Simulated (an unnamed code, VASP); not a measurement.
Ca9Mg2Si5: VASP beside the unnamed code

```
Mg Si Ca
1.0
     6.45475    0.35965   -0.27475
     0.37573    7.93816   -0.27794
    -0.30190   -0.27914    9.14404
Mg Si Ca
2 5 9
Direct
  0.32744 0.34670 0.87233
  0.61007 0.55348 0.03461
  0.03774 0.50785 0.07204
  0.36514 0.36316 0.18883
  0.57968 0.04505 0.74475
  0.19787 0.04294 0.77149
  0.85956 0.78019 0.18481
  0.00593 0.14145 0.11429
  0.50534 0.00647 0.05471
  0.85925 0.95354 0.49435
  0.81210 0.48348 0.36810
  0.30221 0.72541 0.29300
  0.33616 0.22616 0.49648
  0.84169 0.32795 0.75907
  0.42182 0.70639 0.68799
  0.94090 0.77964 0.85876
```

Alike in both runs: functional PBE; k mesh 3 × 3 × 3; occupations gaussian, width 0.1 eV; no spin polarisation.

The unnamed code relaxed the structure, and its values are those at the end. VASP's run is a single point on that final structure, the one shown.

```csv
,VASP,unnamed code
version,VASP 6.6.1,unnamed code
potentials or method,"VASP PAW PBE potentials, release 64 (Mg, Si, Ca_sv)","scalar-relativistic, plane waves, PAW"
plane-wave cutoff (eV),520,420
valence electrons in the cell,114,130
```

```csv
,VASP,unnamed code,unnamed code less VASP
gap on the k mesh at the Fermi level (eV),none,none,-
pressure (GPa),0.0,0.0,-0.03
rms of the force components (eV/Å),0.005,0.002,-0.0032
```

A gap of «none» marks a metal or a gap that the smearing closes. VASP's potentials hold 114 valence electrons a cell and the unnamed code's 130, so a difference there can come from the potentials and not from the codes.

Cost of the runs:

- unnamed code: 111 s of wall time on 4 threads of an Intel Xeon Platinum 8259CL (Skylake/Cascade Lake), started by `dft run input.yaml --threads 4 --pin off --max-ram 9216MiB --backend cpu --events-out ev --progress --plain --runs-dir out`.

Each time is that of a single run on a host shared with other jobs, which can slow it. The unnamed code's time covers its whole relaxation, of 8 steps. The unnamed code was a development build.
